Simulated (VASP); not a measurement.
Here is a VASP 6.6.1 calculation.

INCAR

```
SYSTEM = InSb
  ALGO = Normal
  EDIFF = 1E-6
  ENCUT = 500
  GGA = PS
  GGA_COMPAT = .FALSE.
  ISIF = 2
  ISMEAR = 0
  LASPH = .TRUE.
  LCHARG = .TRUE.
  LELF = .TRUE.
  LREAL = .FALSE.
  LVHAR = .TRUE.
  LWAVE = .FALSE.
  NBANDS = 16
  NELM = 120
  PREC = Accurate
  SIGMA = 0.1
```

Contents of KPOINTS:

```
k-points
0
G
  10 10 10
  0 0 0
```

The input POSCAR:

```
InSb
1.0
    0.0000000000      3.2443939199      3.3088848820
    3.2443939199      0.0000000000      3.3088848820
    3.2443939199      3.2443939199      0.0000000000
In Sb
1 1
Direct
    0.0000000000      0.0000000000      0.0000000000
    0.2500000000      0.2500000000      0.2500000000
```

Potentials or basis: VASP PAW PBE potentials, release 64 (In_d, Sb).

Run with:

```bash
$ cat potpaw_PBE.64/In_d/POTCAR potpaw_PBE.64/Sb/POTCAR > POTCAR
$ mpirun -np 1 vasp_std > vasp.out
```

What does it give for the pressure?

-0.2 GPa.

Predict the band gap on the k mesh.

zero (filled and empty bands touch).

Stress tensor (GPa, compression positive):
```
-0.04  0.00  0.00
 0.00 -0.04  0.00
 0.00  0.00 -0.60
```

Caveat: the cell differs from its parent crystal (strained cell); semilocal functionals underestimate gaps, and a narrow one can read as zero; the PAW data sets were made with another functional, which shifts forces and pressure a little; spin-orbit coupling is left out, which moves the levels of the heavy elements.

The PBEsol single point behind this (2 atoms in its input) needed 72 s (wall time) on one MPI rank of Intel Xeon (Emerald Rapids). The host was shared with other jobs.
